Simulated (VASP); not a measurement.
# H17C36 in VASP: notebook, part 2 of 2

VASP 6.6.1. The steps go on from the part before.

## (3) Single point, PBEsol, collinear spin

INCAR reads:

```
  PREC = Accurate
  ENCUT = 520
  EDIFF = 1E-6
  ISMEAR = 0
  SIGMA = 0.02
  LREAL = Auto
  LASPH = T
  NELM = 150
  ALGO = Normal
  ISIF = 2
  LWAVE = F
  LCHARG = T
  ISPIN = 2
  MAGMOM = 0 0 0 0 0 0 0 0 0 0 0 0 0 0 0 0 0 0 0 0 0 0 0 0 0 0 0 0 0 0 0 0 0 0 0 0 0 0 0 0 0 0 0 0 0 0.3 0 0 0 0 0 0 0
  LORBIT = 11
  GGA = PS
  LELF = T
  LVHAR = T
  NBANDS = 116
  LUSENCCL = F
```

KPOINTS reads:

```
Automatic mesh
0
Gamma
  2 2 1
```

POSCAR reads:

```
H17C36
1.0
    7.5731140000      0.0000000000      0.0000000000
    3.7865570000      6.5585090000      0.0000000000
    0.0000000000      0.0000000000     17.7764260000
H C
17 36
Direct
    0.1111111721      0.1111110772      0.0562542774
    0.4444444614      0.1111110772      0.0562542774
    0.7777777507      0.1111110772      0.0562542774
    0.1111110586      0.4444444614      0.0562542774
    0.4444443479      0.4444444614      0.0562542774
    0.7777777693      0.4444444614      0.0562542774
    0.1111110772      0.7777778455      0.0562542774
    0.4444443665      0.7777778455      0.0562542774
    0.7777777879      0.7777778455      0.0562542774
    0.6617590998      0.0040949856      0.3249447330
    0.0157214408      0.0987157294      0.3202987485
    0.3330808420      0.3344834931      0.3243866906
    0.6712370195      0.3312393106      0.3233389546
   -0.0003982722      0.6473044407      0.3261660696
    0.3332296251      0.6670360596      0.3243910784
    0.6631452453      0.6687567250      0.3241755120
    1.0123269919      0.4753717651      0.3524086338
    0.1111111721      0.1111110772      0.1181339826
    0.4444444614      0.1111110772      0.1181339826
    0.7777777507      0.1111110772      0.1181339826
    0.1111110586      0.4444444614      0.1181339826
    0.4444443479      0.4444444614      0.1181339826
    0.7777777693      0.4444444614      0.1181339826
    0.1111110772      0.7777778455      0.1181339826
    0.4444443665      0.7777778455      0.1181339826
    0.7777777879      0.7777778455      0.1181339826
   -0.1111110772      0.2222221545      0.1471209680
    0.2222222121      0.2222221545      0.1471209680
    0.5555556335      0.2222221545      0.1471209680
   -0.1111110586      0.5555555386      0.1471209680
    0.2222222307      0.5555555386      0.1471209680
    0.5555556521      0.5555555386      0.1471209680
   -0.1111111721      0.8888889228      0.1471209680
    0.2222222493      0.8888889228      0.1471209680
    0.5555555386      0.8888889228      0.1471209680
   -0.1120499054      0.2301451443      0.2328599686
    0.2220160770      0.2246409969      0.2365235284
    0.5558308270      0.2235555368      0.2340651040
   -0.1110571868      0.5592013368      0.2349709104
    0.2215263046      0.5575944167      0.2345028185
    0.5547617546      0.5574385886      0.2341643365
   -0.1097281483      0.8947132649      0.2381654220
    0.2228882634      0.8931057349      0.2351016453
    0.5562420021      0.8905453968      0.2347545564
    0.0033082445      0.0158205165      0.2645040122
    0.3353447813      0.0012255834      0.2555103596
    0.6665909296      0.0027230274      0.2625652086
   -0.0006258340      0.3425717644      0.2596796454
    0.3344566810      0.3349223124      0.2618584298
    0.6666783964      0.3354024520      0.2609181396
   -0.0011283571      0.6704819647      0.2610351485
    0.3324967741      0.6691648971      0.2619634565
    0.6659586064      0.6683104346      0.2618610738
```

Potentials or basis: VASP PAW PBE potentials, release 64 (H, C).

Started as:

```console
cat potpaw_PBE.64/H/POTCAR potpaw_PBE.64/C/POTCAR > POTCAR
mpirun -np 1 vasp_std > vasp.out
```

It took 7 min on 1 × NVIDIA H100 80GB with 1 thread of AMD EPYC 7R13 (Zen 3), shared host; peak memory 2.1 GiB.

It converged, with:

| Item | Value |
| --- | --- |
| Free energy | -400.4607 eV |
| Largest force | 3.126 eV/Å |
| Band gap on the k mesh | 1.30 eV (least direct gap 1.48 eV) |
| Net moment | 1.00 μB per cell |
| Site moments | H +0.00, -0.00 (each value once); C -0.00, +0.00, +0.01, +0.03, -0.01, +0.40 (each value once) μB |
| Valence electrons inside the program's atomic spheres | H 0.69, 0.68, 0.58, 0.67, 0.63, 0.41 (each value once); C 2.58, 2.56, 2.53, 2.55, 2.54, 2.52, 2.57, 2.59, 2.50, 2.47 (each value once) |

Forces on the atoms (eV/Å):
```
H    0.018  0.010 -0.311
H   -0.029  0.010 -0.320
H    0.038  0.024 -0.347
H   -0.002 -0.001 -0.300
H   -0.001  0.012 -0.341
H    0.010  0.057 -0.331
H    0.005  0.010 -0.360
H    0.007  0.019 -0.336
H    0.059  0.030 -0.321
H   -0.020  0.053  0.049
H   -1.649 -2.656  0.018
H    0.040  0.016  0.025
H   -0.014  0.057  0.065
H    0.165  0.252 -0.453
H    0.014  0.029  0.045
H    0.145 -0.078  0.124
H   -1.043 -1.801 -1.122
C    0.016 -0.009  1.437
C    0.060 -0.021  1.489
C   -0.071 -0.045  1.479
C    0.011  0.045  1.490
C    0.010 -0.001  1.360
C   -0.026  0.006  1.206
C   -0.051  0.003  1.443
C   -0.010  0.000  1.423
C    0.053  0.063  1.613
C    0.301  0.613 -1.545
C   -0.049  0.224 -1.206
C    0.021  0.010 -0.920
C    0.051  0.170 -1.162
C    0.030  0.129 -0.871
C   -0.010  0.110 -0.900
C    0.563  0.434 -0.136
C   -0.089  0.073 -1.081
C    0.226  0.003 -1.224
C   -0.006  0.143  0.175
C    0.131  0.056 -0.053
C    0.068  0.030 -0.004
C   -0.023  0.312 -0.601
C    0.079  0.043 -0.049
C    0.028  0.066 -0.013
C    0.044  0.183  0.019
C    0.042  0.035 -0.058
C    0.028  0.039  0.010
C    0.195  0.129  0.222
C    0.000  0.086  0.063
C    0.001  0.066  0.043
C    0.442  0.680  0.399
C    0.033  0.087  0.007
C    0.047  0.064  0.021
C    0.127  0.008  0.316
C    0.013  0.043 -0.018
C   -0.030  0.084 -0.158
```

Levels at points of the mesh, in eV from the valence-band top:
Spin up:
```csv
k point,band 79,band 80,band 81,band 82,band 83,band 84
"(0.00, 0.00, 0.00)",-0.48,-0.44,-0.17,1.57,2.90,3.59
"(0.50, 0.00, 0.00)",-1.37,-1.23,0.00,1.72,3.49,3.52
"(0.50, 0.50, 0.00)",-1.39,-1.30,-0.02,1.74,3.49,3.53
"(0.00, 0.50, 0.00)",-1.39,-1.28,-0.01,1.75,3.48,3.54
```
Spin down:
| k point | band 76 | band 77 | band 78 | band 79 | band 80 | band 81 | band 82 | band 83 | band 84 | band 85 |
| --- | --- | --- | --- | --- | --- | --- | --- | --- | --- | --- |
| (0.00, 0.00, 0.00) | -1.91 | -1.78 | -1.29 | -0.46 | -0.42 | 1.30 | 1.60 | 2.93 | 3.65 | 4.64 |
| (0.50, 0.00, 0.00) | -2.42 | -2.15 | -1.41 | -1.36 | -1.19 | 1.48 | 1.73 | 3.51 | 3.55 | 4.10 |
| (0.50, 0.50, 0.00) | -2.36 | -2.13 | -1.45 | -1.38 | -1.27 | 1.48 | 1.76 | 3.51 | 3.57 | 4.11 |
| (0.00, 0.50, 0.00) | -2.33 | -2.10 | -1.41 | -1.38 | -1.25 | 1.47 | 1.79 | 3.51 | 3.56 | 4.25 |

Caveat: the k points lie up to 0.48 Å⁻¹ apart; there is no dipole correction, which matters where the two faces differ; the PAW data sets were made with another functional, which shifts forces and pressure a little.

## (4) Single point, PBEsol, collinear spin

INCAR reads:

```
SYSTEM = H17C36
PREC = Accurate ; ENCUT = 520
EDIFF = 1E-7 ; ISMEAR = 0
SIGMA = 0.02 ; LREAL = Auto
LASPH = .TRUE. ; NELM = 150
ALGO = Normal ; ISIF = 2
LWAVE = .FALSE. ; LCHARG = .FALSE.
ISPIN = 2 ; MAGMOM = 0 0 0 0 0 0 0 0 0 0 0 0 0 0 0 0 0 0 0 0 0 0 0 0 0 0 0 0 0 0 0 0 0 0 0 0 0 0 0 0 0 0 0 0 0 0.3 0 0 0 0 0 0 0
LORBIT = 11 ; GGA = PS
NBANDS = 116 ; LUSENCCL = .FALSE.
```

KPOINTS reads:

```
Automatic mesh
0
G
  2 2 1
  0 0 0
```

POSCAR reads:

```
H17C36
1.0
    7.5731140000      0.0000000000      0.0000000000
    3.7865570000      6.5585090000      0.0000000000
    0.0000000000      0.0000000000     17.7764260000
H C
17 36
Direct
    0.1111111721      0.1111110772      0.0562542774
    0.4444444614      0.1111110772      0.0562542774
    0.7777777507      0.1111110772      0.0562542774
    0.1111110586      0.4444444614      0.0562542774
    0.4444443479      0.4444444614      0.0562542774
    0.7777777693      0.4444444614      0.0562542774
    0.1111110772      0.7777778455      0.0562542774
    0.4444443665      0.7777778455      0.0562542774
    0.7777777879      0.7777778455      0.0562542774
    0.6633570182      0.0021913517      0.3248612516
    0.0187276863      0.1804536671      0.3220205794
    0.3334485629      0.3335692609      0.3245965753
    0.6720683310      0.3294541488      0.3231202380
   -0.0033378320      0.6509031245      0.3289968974
    0.3331026296      0.6663160789      0.3245187756
    0.6580549537      0.6714106819      0.3250079065
    1.0118841250      0.5199573562      0.3629343716
    0.1111111721      0.1111110772      0.1181339826
    0.4444444614      0.1111110772      0.1181339826
    0.7777777507      0.1111110772      0.1181339826
    0.1111110586      0.4444444614      0.1181339826
    0.4444443479      0.4444444614      0.1181339826
    0.7777777693      0.4444444614      0.1181339826
    0.1111110772      0.7777778455      0.1181339826
    0.4444443665      0.7777778455      0.1181339826
    0.7777777879      0.7777778455      0.1181339826
   -0.1111110772      0.2222221545      0.1471209680
    0.2222222121      0.2222221545      0.1471209680
    0.5555556335      0.2222221545      0.1471209680
   -0.1111110586      0.5555555386      0.1471209680
    0.2222222307      0.5555555386      0.1471209680
    0.5555556521      0.5555555386      0.1471209680
   -0.1111111721      0.8888889228      0.1471209680
    0.2222221172      0.8888889228      0.1471209680
    0.5555555386      0.8888889228      0.1471209680
   -0.1134701588      0.2235322083      0.2311827473
    0.2225048861      0.2207837178      0.2359610419
    0.5552763429      0.2222026378      0.2341072947
   -0.1091893306      0.5520123552      0.2378497793
    0.2216478451      0.5558174884      0.2346181960
    0.5549474964      0.5560830975      0.2341093761
   -0.1097915259      0.8910083069      0.2374944210
    0.2221731423      0.8912255819      0.2357503696
    0.5572061384      0.8884539154      0.2348000661
    0.0013747681      0.0086185747      0.2612377201
    0.3363420423     -0.0012815413      0.2550513810
    0.6665400570      0.0011150400      0.2624807709
    0.0008306774      0.3265037831      0.2579641712
    0.3333246838      0.3334995805      0.2620882285
    0.6666855238      0.3336264386      0.2606924474
    0.0005598689      0.6650825668      0.2604623674
    0.3329857452      0.6672034757      0.2621361009
    0.6665473792      0.6651952448      0.2626539778
```

Started as:

```console
cat potpaw_PBE.64/H/POTCAR potpaw_PBE.64/C/POTCAR > POTCAR
mpirun -np 1 vasp_std > vasp.out
```

Run time: 9 min. Hardware: 1 × NVIDIA H100 80GB with 1 thread of AMD EPYC 7R13 (Zen 3), shared host; peak memory 2.1 GiB.

It converged, with:

```
Free energy                                           : -397.9452 eV
Largest force                                         : 2.309 eV/Å
Band gap on the k mesh                                : 0.58 eV (least direct gap 0.74 eV)
Net moment                                            : 1.00 μB per cell
Site moments                                          : H +0.00, -0.00, -0.03, -0.01, -0.17 (each value once); C -0.00, +0.01, +0.00, +0.04, -0.01, +0.03, +0.22, +0.40, +0.12, -0.11 (each value once) μB
Valence electrons inside the program's atomic spheres : H 0.69, 0.68, 0.44, 0.67, 0.60, 0.43 (each value once); C 2.58, 2.59, 2.54, 2.55, 2.52, 2.62, 2.56, 2.57, 2.47, 2.53, 2.50 (each value once)
```

Forces in eV/Å, atoms in the order of the input:
```
H    0.010  0.002 -0.328
H   -0.022 -0.014 -0.334
H   -0.035 -0.036 -0.371
H   -0.019  0.001 -0.319
H   -0.007  0.010 -0.338
H    0.012  0.060 -0.366
H   -0.002  0.011 -0.342
H   -0.001  0.026 -0.340
H    0.039 -0.029 -0.317
H   -0.016  0.056  0.034
H    0.299  0.365 -0.084
H    0.004  0.020  0.039
H    0.076  0.008  0.044
H    0.116 -0.276 -0.144
H    0.024 -0.013  0.042
H    0.110 -0.159  0.070
H   -0.117 -0.286  0.149
C    0.020 -0.021  1.406
C    0.035  0.001  1.416
C   -0.038  0.026  1.239
C   -0.008  0.025  1.573
C    0.025 -0.023  1.401
C   -0.049  0.001  1.250
C   -0.041  0.010  1.534
C    0.012 -0.016  1.453
C    0.037  0.021  1.749
C   -0.444  0.167 -2.260
C    0.099  0.060 -1.295
C   -0.071 -0.050 -0.906
C    0.010 -0.260 -0.643
C   -0.054  0.031 -0.963
C    0.007  0.093 -0.900
C    0.289  0.118 -0.641
C   -0.121  0.009 -1.257
C    0.225 -0.105 -1.215
C   -0.099 -0.069 -0.157
C    0.223 -0.136 -0.546
C    0.047  0.057  0.005
C   -0.218  0.209 -0.940
C    0.110 -0.072  0.122
C   -0.034 -0.079  0.060
C    0.097 -0.013  0.097
C    0.026 -0.043  0.129
C   -0.044 -0.117 -0.023
C   -0.271 -0.321 -0.460
C   -0.117  0.096  0.205
C   -0.019 -0.012  0.036
C    0.060 -0.064  1.687
C   -0.049 -0.080 -0.020
C   -0.071  0.000 -0.054
C   -0.011  0.434 -0.095
C   -0.034  0.071 -0.011
C    0.001  0.309 -0.072
```

Levels at points of the mesh, in eV from the valence-band top:
Spin up:
```tsv
k point	band 79	band 80	band 81	band 82	band 83	band 84
(0.00, 0.00, 0.00)	-0.48	-0.40	-0.18	1.07	2.84	3.69
(0.50, 0.00, 0.00)	-1.39	-0.27	-0.02	1.16	3.49	3.53
(0.50, 0.50, 0.00)	-1.39	-0.47	0.00	1.24	3.49	3.55
(0.00, 0.50, 0.00)	-1.42	-0.45	0.00	1.22	3.50	3.54
```
Spin down:
```
           k point  band 77  band 78  band 79  band 80  band 81  band 82  band 83  band 84
(0.00, 0.00, 0.00)    -1.76    -0.47    -0.45    -0.21     0.58     1.35     2.85     3.72
(0.50, 0.00, 0.00)    -1.68    -1.44    -1.37    -0.13     0.72     1.49     3.50     3.55
(0.50, 0.50, 0.00)    -1.59    -1.45    -1.37    -0.36     0.84     1.52     3.51     3.56
(0.00, 0.50, 0.00)    -1.58    -1.44    -1.41    -0.34     0.82     1.52     3.51     3.56
```

Caveat: the k points lie up to 0.48 Å⁻¹ apart; there is no dipole correction, which matters where the two faces differ; the PAW data sets were made with another functional, which shifts forces and pressure a little.

## (5) Summary

```csv
cell,gap on the mesh (eV),moment (μB),largest force (eV/Å)
"as given, atomic positions A",1.28,1.00,2.86
"as given, atomic positions B",1.30,1.00,3.13
"as given, atomic positions C",0.58,1.00,2.31
```

Alike in all rows: task single point; level PBEsol; potentials or basis VASP PAW PBE potentials, release 64 (H, C); spin collinear; k mesh 2 × 2 × 1; cutoff (eV) 520; smearing gaussian 0.02 eV.

Caveats: all runs use coarse meshes; there is no dipole correction, which matters where the two faces differ; the PAW data sets were made with another functional, which shifts forces and pressure a little.

Absolute energies hang on the potentials; compare differences alone.
